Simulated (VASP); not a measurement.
Wanted: the native input for a VASP 6.6.1 run.

| Quantity | Value |
| --- | --- |
| Task | single point |
| Functional | PBEsol |
| Potentials or basis | VASP PAW PBE potentials, release 64 (Rb_sv) |
| Cutoff | 500 eV |
| k mesh | 6 × 6 × 6 |
| Occupations | methfessel-paxton, width 0.1 eV |
| Spin | no spin polarisation |
| Dipole correction | no |
| Further INCAR settings | ALGO = Normal; EDIFF = 1e-06; NBANDS = 10 |

The structure of Rb lies in POSCAR:

```
Rb
1.0
    2.8000000000      2.8000000000      2.8000000000
   -2.8000000000      2.8000000000      2.8000000000
   -2.8000000000     -2.8000000000      2.8000000000
Rb
1
Direct
    0.0000000000      0.0000000000      0.0000000000
```

One way to write it, as run:

INCAR

```
SYSTEM = Rb
PREC = Accurate ; ENCUT = 500
EDIFF = 1E-6 ; ISMEAR = 1
SIGMA = 0.1 ; LREAL = .FALSE.
LASPH = .TRUE. ; NELM = 120
ALGO = Normal ; ISIF = 2
LWAVE = .FALSE. ; LCHARG = .FALSE.
GGA = PS ; NBANDS = 10
GGA_COMPAT = .FALSE.
```

KPOINTS

```
regular mesh
0
G
  6 6 6
  0 0 0
```

Potentials or basis: VASP PAW PBE potentials, release 64 (Rb_sv).

Launch:

```console
$ cat potpaw_PBE.64/Rb_sv/POTCAR > POTCAR
$ mpirun -np 1 vasp_std > vasp.out
```

Results of the run:

```json
{
  "Pressure": "0.0 GPa",
  "Band gap on the k mesh": "zero (an odd number of electrons rules out a gap without spin polarisation)"
}
```

Caveat: the PAW data sets were made with another functional, which shifts forces and pressure a little.

It took 11 s on 1 thread of Intel Xeon 8481C, with other jobs on the host, peak memory 0.2 GiB.
